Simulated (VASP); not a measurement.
# Fe2Pt (P-3m1) in VASP: notebook

Runs on Fe2Pt. Level: PBEsol. Tasks: single point, relaxation of cell and atoms.

Everything below comes from runs of VASP 6.6.1. Logs are shortened: lines on timing, memory, paths and dates and some standing lists are left out, and cuts for length are marked.

## (1) The cell of the first run

Symmetry: P-3m1, No. 164, trigonal system. The conventional cell has a = 2.579 Å, b = 2.579 Å, c = 6.189 Å, α = 90.00°, β = 90.00°, γ = 120.00°. Fe (site symmetry 3m) has 9 Fe at 2.33 to 2.58 Å and 3 Pt at 2.66 Å within 3.1 Å. Pt (site symmetry -3m) has 6 Pt at 2.58 Å and 6 Fe at 2.66 Å within 3.4 Å.

## (2) Single point, PBEsol

The input, INCAR:

```
ALGO = Fast ; EDIFF = 1E-6
ENCUT = 520 ; GGA = PS
ISIF = 2 ; ISMEAR = 0
LASPH = True ; LCHARG = True
LELF = True ; LREAL = False
LVHAR = True ; LWAVE = False
NBANDS = 20 ; NELM = 60
PREC = Accurate ; SIGMA = 0.1
```

The input, KPOINTS:

```
k-points
0
Gamma
  18 18 8
```

The input, POSCAR:

```
Fe2Pt
1.0
    2.5793886575      0.0000000000      0.0000000000
   -1.2896943288      2.2338161036      0.0000000000
    0.0000000000      0.0000000000      6.1891121850
Fe Pt
2 1
Direct
    0.3333333333      0.6666666667      0.6447896813
    0.6666666667      0.3333333333      0.3552103187
    0.0000000000      0.0000000000      0.0000000000
```

Potentials or basis: VASP PAW PBE potentials, release 64 (Fe, Pt).

Launch:

```console
cat potpaw_PBE.64/Fe/POTCAR potpaw_PBE.64/Pt/POTCAR > POTCAR
mpirun -np 1 vasp_std > vasp.out
```

OUTCAR:

```text
EDIFF = 1E-6
   ENCUT = 520
   GGA = PS
   ISIF = 2
   ISMEAR = 0
   LASPH = True
   LREAL = False
   NELM = 60
   PREC = Accurate

 ion  position               nearest neighbor table
   1  0.333  0.667  0.645-   2 2.33   2 2.33   2 2.33   3 2.66   3 2.66   3 2.66
   2  0.667  0.333  0.355-   1 2.33   1 2.33   1 2.33   3 2.66   3 2.66   3 2.66
   3  0.000  0.000  0.000-   1 2.66   2 2.66   2 2.66   1 2.66   2 2.66   1 2.66

  LATTYP: Found a hexagonal cell.
 ALAT       =     2.5793886575
 C/A-ratio  =     2.3994492521

  Lattice vectors:

 A1 = (   2.5793886575,   0.0000000000,   0.0000000000)
 A2 = (  -1.2896943288,   2.2338161036,   0.0000000000)
 A3 = (   0.0000000000,   0.0000000000,   6.1891121850)

Analysis of symmetry for initial positions (statically):
=====================================================================
 Subroutine PRICEL returns:
 Original cell was already a primitive cell.

 Routine SETGRP: Setting up the symmetry group for a
 hexagonal supercell.

 Subroutine GETGRP returns: Found 12 space group operations
 (whereof 12 operations were pure point group operations)
 out of a pool of 24 trial point group operations.

The static configuration has the point symmetry D_3d.

Analysis of symmetry for dynamics (positions and initial velocities):
=====================================================================
 Subroutine PRICEL returns:
 Original cell was already a primitive cell.

 Routine SETGRP: Setting up the symmetry group for a
 hexagonal supercell.

 Subroutine GETGRP returns: Found 12 space group operations
 (whereof 12 operations were pure point group operations)
 out of a pool of 24 trial point group operations.

The dynamic configuration has the point symmetry D_3d.

 Subroutine INISYM returns: Found 12 space group operations
 (whereof 12 operations are pure point group operations),
 and found     1 'primitive' translations

----------------------------------------------------------------------------------------

                                     Primitive cell

  volume of cell :      35.6609

  direct lattice vectors                    reciprocal lattice vectors
     2.579388658  0.000000000  0.000000000     0.387688764  0.223832212  0.000000000
    -1.289694329  2.233816104  0.000000000     0.000000000  0.447664424  0.000000000
[... 85 lines left out ...]
   ENCUT  =  520.0 eV  38.22 Ry    6.18 a.u.   4.80  4.80 11.51*2*pi/ulx,y,z
   NELM   =     60;   NELMIN=  2; NELMDL= -5     # of ELM steps
   EDIFF  = 0.1E-05   stopping-criterion for ELM
   LREAL  =      F    real-space projection
   EDIFFG = 0.1E-04   stopping-criterion for IOM
   NSW    =      0    number of steps for IOM
   IBRION =     -1    ionic relax: 0-MD 1-quasi-New 2-CG
   NFREE  =      0    steps in history (QN), initial steepest desc. (CG)
   ISIF   =      2    stress and relaxation
   ISYM   =      2    0-nonsym 1-usesym 2-fastsym
   POTIM  = 0.5000    time-step for ionic-motion
   TEBEG  =    0.0;   TEEND  =   0.0 temperature during run
   PSTRESS=    0.0 pullay stress
   NELECT =      26.0000    total number of electrons
   NUPDOWN=      -1.0000    fix difference up-down
   EMIN   =  10.00;   EMAX   =-10.00  energy-range for DOS
   EFERMI =   0.00;   METHOD = LEGACY
   ISMEAR =     0;   SIGMA  =   0.10  broadening in eV -4-tet -1-fermi 0-gaus
   EFERMI_NEDOS =   21; number of points for ismear=-14 and -15
   IALGO  =     68    algorithm
   IMIX   =      4    mixing-type and parameters
     AMIX     =   0.40;   BMIX     =  1.00
     AMIX_MAG =   1.60;   BMIX_MAG =  1.00
  volume/ion in A,a.u.               =      11.89        80.22
  Fermi-wavevector in a.u.,A,eV,Ry     =   1.473449  2.784415 29.538953  2.171052
  Thomas-Fermi vector in A             =   2.588341
   LORBIT       =      0    0 simple, 1 ext, 2 COOP (PROOUT), +10 PAW based schemes
   GGA     = PS    functional components
   LHFCALC =     F    Hartree Fock is set to
   AEXX    =    0.0000 exact exchange contribution
   IVDW    =     0    specifies the selected vdW correction
   LEPSILON=     F    determine dielectric tensor
   LRPA    =     F    only Hartree local field effects (RPA)
 non-spin polarized calculation
 RMM-DIIS sequential band-by-band and
 Gauss-broadening in eV      SIGMA  =   0.10
  energy-cutoff  :      520.00
  volume of cell :       35.66
 maximum number of plane-waves:       972
   NGX =  9   NGY =  9   NGZ = 23

 number of electron      25.9999993 magnetization

 Free energy of the ion-electron system (eV)
  ---------------------------------------------------
  ext. energy  EPLUGINS =         0.00000000
  ---------------------------------------------------
  free energy    TOTEN  =       -24.40754895 eV

  energy without entropy =      -24.38393884  energy(sigma->0) =      -24.39574390

 E-fermi :   8.8134     XC(G=0): -13.7633

 val. band max:        8.8118582729   @ k =   0.3333   0.0556   0.2500
 cond. band min:       8.8135871442   @ k =  -0.1667  -0.4444   0.3750
 fundamental gap:      0.0017288713
 Fermi energy:         8.8134159948

 k-point     1 :       0.0000    0.0000    0.0000
  band No.  band energies     occupation
      1      -1.6228      2.00000
      2       1.1967      2.00000
      3       3.6194      2.00000
      4       4.3286      2.00000
      5       4.3286      2.00000
      6       5.3069      2.00000
[... 541 lines left out ...]
     19      15.8451      0.00000
     20      18.2785      0.00000

 [... further k-points ...]

------------------------ aborting loop because EDIFF is reached ----------------------------------------

  FORCE on cell =-STRESS in cart. coord.  units (eV):
  Direction    XX          YY          ZZ          XY          YZ          ZX
  --------------------------------------------------------------------------------------
  -------------------------------------------------------------------------------------
  Total       -0.0708223     -0.0708223     -0.1204302      0.0000000      0.0000000      0.0000000
  in kB       -3.1819100     -3.1819100     -5.4107002      0.0000000      0.0000000      0.0000000
  external PRESSURE =      -3.9248401 kB  Pullay stress =       0.0000000 kB

 VOLUME and BASIS-vectors are now :
 -----------------------------------------------------------------------------
  energy-cutoff  :      520.00
  volume of cell :       35.66
      direct lattice vectors                 reciprocal lattice vectors
     2.579388658  0.000000000  0.000000000     0.387688764  0.223832212  0.000000000
    -1.289694329  2.233816104  0.000000000     0.000000000  0.447664424  0.000000000
     0.000000000  0.000000000  6.189112185     0.000000000  0.000000000  0.161574063

 POSITION                                       TOTAL-FORCE (eV/Angst)
 -----------------------------------------------------------------------------------
     -0.00000      1.48921      3.99068        -0.000000      0.000000     -0.004625
      1.28969      0.74461      2.19844        -0.000000      0.000000      0.004625
      0.00000      0.00000      0.00000         0.000000      0.000000      0.000000
 -----------------------------------------------------------------------------------
    total drift:                               -0.000000      0.000000      0.000000

  FREE ENERGIE OF THE ION-ELECTRON SYSTEM (eV)
  ---------------------------------------------------
  free  energy   TOTEN  =       -24.4075489485 eV

  energy  without entropy=      -24.3839388422  energy(sigma->0) =      -24.39574390
```

It took 3.1 min on 1 thread of Intel Xeon Platinum 8559C (Emerald Rapids), shared host; peak memory 0.3 GiB.

What came out:

```yaml
Free_energy: -24.4075 eV
Pressure: -0.4 GPa
Largest_force: 0.005 eV/Å
Band_gap_on_the_k_mesh: zero (bands 13 and 14 overlap by 1.52 eV)
```

Forces in eV/Å, atoms in the order of the input:
```
Fe   0.000  0.000 -0.005
Fe   0.000  0.000  0.005
Pt   0.000  0.000  0.000
```

Stress tensor (GPa, compression positive):
```
-0.32  0.00  0.00
 0.00 -0.32  0.00
 0.00  0.00 -0.54
```

Levels at points of the mesh, in eV from the Fermi level:
```
           k point  band 10  band 11  band 12  band 13  band 14  band 15  band 16  band 17
(0.00, 0.00, 0.00)    -1.64    -1.64    -0.86    -0.74    -0.74    -0.21    -0.21     0.43
(0.50, 0.00, 0.00)    -1.39     0.56     0.56     0.61     0.85     0.99     2.07     2.81
(0.00, 0.00, 0.50)    -1.64    -1.64    -1.21    -1.21    -0.30    -0.30     0.26     0.75
(0.50, 0.00, 0.50)    -0.92    -0.43     0.22     0.53     0.56     0.64     0.79     2.93
```

Caveat: the PAW data sets were made with another functional, which shifts forces and pressure a little; spin-orbit coupling is left out, which moves the levels of the heavy elements; the run has no spin polarisation.

## (3) Relaxation of cell and atoms, PBEsol

This run uses another cell than the first one, of 12.42 Å³/atom.

The input, INCAR:

```
SYSTEM = Fe2Pt
PREC = Accurate
ENCUT = 600
EDIFF = 1E-7
ISMEAR = 0
SIGMA = 0.1
LREAL = .False.
LASPH = .True.
NELM = 100
ALGO = Fast
ISIF = 3
LWAVE = .False.
LCHARG = .False.
GGA = PS
IBRION = 2
NSW = 80
EDIFFG = -0.01
```

The input, KPOINTS:

```
Automatic mesh
0
Gamma
  18 18 8
  0 0 0
```

The input, POSCAR:

```
Fe2Pt
1.0
    2.6175999160      0.0000000000      0.0000000000
   -1.3087999580      2.2669080242      0.0000000000
    0.0000000000      0.0000000000      6.2768510000
Fe Pt
2 1
Direct
    0.3333333333      0.6666666667      0.6445400000
    0.6666666667      0.3333333333      0.3554600000
    0.0000000000      0.0000000000      0.0000000000
```

Potentials or basis: VASP PAW PBE potentials, release 64 (Fe, Pt).

Launch:

```console
cat potpaw_PBE.64/Fe/POTCAR potpaw_PBE.64/Pt/POTCAR > POTCAR
mpirun -np 1 vasp_std > vasp.out
```

OUTCAR:

```text
SYSTEM = Fe2Pt
   PREC = Accurate
   ENCUT = 600
   EDIFF = 1E-7
   ISMEAR = 0
   LREAL = .False.
   LASPH = .True.
   NELM = 100
   ISIF = 3
   GGA = PS
   IBRION = 2
   NSW = 80
   EDIFFG = -0.01

 ion  position               nearest neighbor table
   1  0.333  0.667  0.645-   2 2.36   2 2.36   2 2.36   3 2.69   3 2.69   3 2.69
   2  0.667  0.333  0.355-   1 2.36   1 2.36   1 2.36   3 2.69   3 2.69   3 2.69
   3  0.000  0.000  0.000-   1 2.69   2 2.69   1 2.69   2 2.69   2 2.69   1 2.69

  LATTYP: Found a hexagonal cell.
 ALAT       =     2.6175999160
 C/A-ratio  =     2.3979413208

  Lattice vectors:

 A1 = (   2.6175999160,   0.0000000000,   0.0000000000)
 A2 = (  -1.3087999580,   2.2669080242,   0.0000000000)
 A3 = (   0.0000000000,   0.0000000000,   6.2768510000)

Analysis of symmetry for initial positions (statically):
=====================================================================
 Subroutine PRICEL returns:
 Original cell was already a primitive cell.

[... 217 lines left out ...]
 fundamental gap:      0.0053127704
 Fermi energy:        10.2327908718

 k-point     1 :       0.0000    0.0000    0.0000
  band No.  band energies     occupation
      1      -1.1401      2.00000
      2       1.8470      2.00000
      3       4.4993      2.00000
      4       5.1259      2.00000
      5       5.1259      2.00000
      6       6.3409      2.00000
[... 729 lines left out ...]
--------------------------------------- Ionic step        9  -------------------------------------------

 number of electron      25.9999990 magnetization

 Free energy of the ion-electron system (eV)
  ---------------------------------------------------
  ext. energy  EPLUGINS =         0.00000000
  ---------------------------------------------------
  free energy    TOTEN  =       -24.40738466 eV

  energy without entropy =      -24.38378376  energy(sigma->0) =      -24.39558421

 E-fermi :   8.8278     XC(G=0): -13.7693

 val. band max:        8.8253421360   @ k =   0.3333   0.0556   0.2500
 cond. band min:       8.8278497192   @ k =  -0.1667  -0.4444   0.3750
 fundamental gap:      0.0025075832
 Fermi energy:         8.8278163483

 k-point     1 :       0.0000    0.0000    0.0000
  band No.  band energies     occupation
      1      -1.6163      2.00000
      2       1.2056      2.00000
      3       3.6305      2.00000
      4       4.3377      2.00000
      5       4.3377      2.00000
      6       5.3235      2.00000
[... 501 lines left out ...]
  FREE ENERGIE OF THE ION-ELECTRON SYSTEM (eV)
  ---------------------------------------------------
  free  energy   TOTEN  =       -24.4073846629 eV

  energy  without entropy=      -24.3837837614  energy(sigma->0) =      -24.39558421

 reached required accuracy - stopping structural energy minimisation
```

CONTCAR:

```text
Fe2Pt
   1.00000000000000
     2.5790927916180362   -0.0000000000000000    0.0000000000000000
    -1.2895463958090181    2.2335598762585329   -0.0000000000000000
     0.0000000000000000   -0.0000000000000000    6.1841181732511270
  Fe              Pt
     2     1
Direct
     0.3333333332999970    0.6666666667000030    0.6447839170919138
     0.6666666667000030    0.3333333332999970    0.3552160829080863
     0.0000000000000000    0.0000000000000000    0.0000000000000000

  0.00000000E+00  0.00000000E+00  0.00000000E+00
  0.00000000E+00  0.00000000E+00  0.00000000E+00
  0.00000000E+00  0.00000000E+00  0.00000000E+00
```

Run time: 17 min. Hardware: 1 thread of Intel Xeon Platinum 8559C (Emerald Rapids), shared host; peak memory 0.4 GiB.

What came out:

```yaml
Free_energy: -24.4074 eV
Relaxed_volume: 11.87 Å³/atom
Relaxed_cell: a = 2.579 Å, b = 2.579 Å, c = 6.184 Å, α = 90.00°, β = 90.00°, γ = 120.00°
Space_group_after_relaxing_to_0.1_Å: P-3m1 (No. 164)
Energy_gained_by_relaxing: 20.8 meV/atom
Ionic_steps: 9
Pressure_after_relaxing: 0.0 GPa
Band_gap_on_the_k_mesh: zero (bands 13 and 14 overlap by 1.52 eV)
```

Forces in eV/Å, atoms in the order of the input:
```
Fe   0.000  0.000  0.002
Fe   0.000  0.000 -0.002
Pt   0.000  0.000  0.000
```

Step by step:
| step | energy change (eV) | largest force (eV/Å) | pressure (GPa) | volume (Å³) |
| --- | --- | --- | --- | --- |
| 1 | 0.0000 | 0.1029 | -11.83 | 37.25 |
| 2 | 0.2476 | 0.5005 | 34.43 | 32.52 |
| 3 | -0.0622 | 0.0563 | -0.47 | 35.69 |
| 4 | -0.0622 | 0.0615 | -0.07 | 35.65 |
| 5 | -0.0622 | 0.0651 | 0.19 | 35.62 |
| 6 | -0.0624 | 0.0029 | -0.43 | 35.68 |
| 7 | -0.0624 | 0.0187 | -0.28 | 35.66 |
| 8 | -0.0624 | 0.0098 | 0.25 | 35.60 |
| 9 | -0.0625 | 0.0024 | 0.03 | 35.62 |

Final structure:
```
Fe Pt
1.0
     2.57909    0.00000    0.00000
    -1.28955    2.23356    0.00000
     0.00000    0.00000    6.18412
Fe Pt
2 1
Direct
  0.33333 0.66667 0.64478
  0.66667 0.33333 0.35522
  0.00000 0.00000 0.00000
```

Levels at points of the mesh, in eV from the Fermi level:
```
           k point  band 10  band 11  band 12  band 13  band 14  band 15  band 16  band 17
(0.00, 0.00, 0.00)    -1.64    -1.64    -0.86    -0.75    -0.75    -0.22    -0.22     0.43
(0.50, 0.00, 0.00)    -1.39     0.56     0.56     0.61     0.85     1.00     2.07     2.81
(0.00, 0.00, 0.50)    -1.65    -1.65    -1.21    -1.21    -0.30    -0.30     0.26     0.75
(0.50, 0.00, 0.50)    -0.92    -0.44     0.22     0.52     0.57     0.64     0.79     2.93
```

Caveat: the PAW data sets were made with another functional, which shifts forces and pressure a little; spin-orbit coupling is left out, which moves the levels of the heavy elements; the run has no spin polarisation.
